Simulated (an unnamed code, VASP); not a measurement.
# CsTl: VASP beside the unnamed code

File INCAR:

```
PREC = Accurate ; ENCUT = 520
EDIFF = 1E-7 ; ISMEAR = 0
SIGMA = 0.1 ; LREAL = False
LASPH = True ; NELM = 100
ALGO = Normal ; ISIF = 2
LWAVE = False ; LCHARG = False
GGA = PE ; NBANDS = 18
```

Contents of KPOINTS:

```
Automatic mesh
0
Gamma
  6 6 4
```

File POSCAR:

```
CsTl
1.0
    3.9045510874      0.0000000000      0.0000000000
    0.0000000000      3.9045510874      0.0000000000
    0.0000000000      0.0000000000      5.1177508896
Cs Tl
1 1
Direct
    0.5000000000      0.5000000000      0.5000000000
    0.0000000000      0.0000000000      0.0000000000
```

Input for the unnamed code:

```yaml
crystal:
  lattice:
    - [3.9045510874, 0.0, 0.0]
    - [0.0, 3.9045510874, 0.0]
    - [0.0, 0.0, 5.1177508896]
  atoms:
    - { symbol: Cs, position: [0.5, 0.5, 0.5] }
    - { symbol: Tl, position: [0.0, 0.0, 0.0] }
basis:
  ecutwfc: 420
kpoints:
  mp_grid: { grid: [6, 6, 4] }
hamiltonian:
  xc: pbe
scf:
  occupations: { method: gaussian, width: 0.1 }
  lower_state_search: "off"
output:
  forces: true
  stress: true
  eigenvalues: true
```

Alike in both runs: task single point; functional PBE; k mesh 6 × 6 × 4; occupations gaussian, width 0.1 eV; no spin polarisation.

|  | VASP | unnamed code |
| --- | --- | --- |
| version | VASP 6.6.1 | unnamed code |
| potentials or method | VASP PAW PBE potentials, release 64 (Cs_sv, Tl_d) | scalar-relativistic, plane waves, PAW |
| plane-wave cutoff (eV) | 520 | 420 |
| valence electrons in the cell | 22 | 22 |

```csv
,VASP,unnamed code,unnamed code less VASP
gap on the k mesh at the Fermi level (eV),none,none,-
pressure (GPa),3.1,3.0,-0.03
"traceless stress, the component that is largest in VASP (GPa)",0.10,0.10,+0.002
```

A gap of «none» marks a metal or a gap that the smearing closes. The functional is the same, so the differences come from potentials, cutoffs and numerics.

Neither program's run includes spin-orbit coupling.

How long it took:

|  | VASP | unnamed code |
| --- | --- | --- |
| wall time | not given | 2.5 s |
| run on | 1 core | 1 thread |
| processor | virtual AMD Turin | Arm Neoverse V1 |
| launch command | `mpirun -np 1 vasp_std > vasp.out` | `dft run input.yaml --threads 1 --pin off --max-ram 2560MiB --backend cpu --events-out ev --progress --plain --runs-dir out` |

Each run was timed once on a shared host, so it is rough. A time includes anything else that the run computed. The unnamed code was a development build. These times show the scale of the cost.
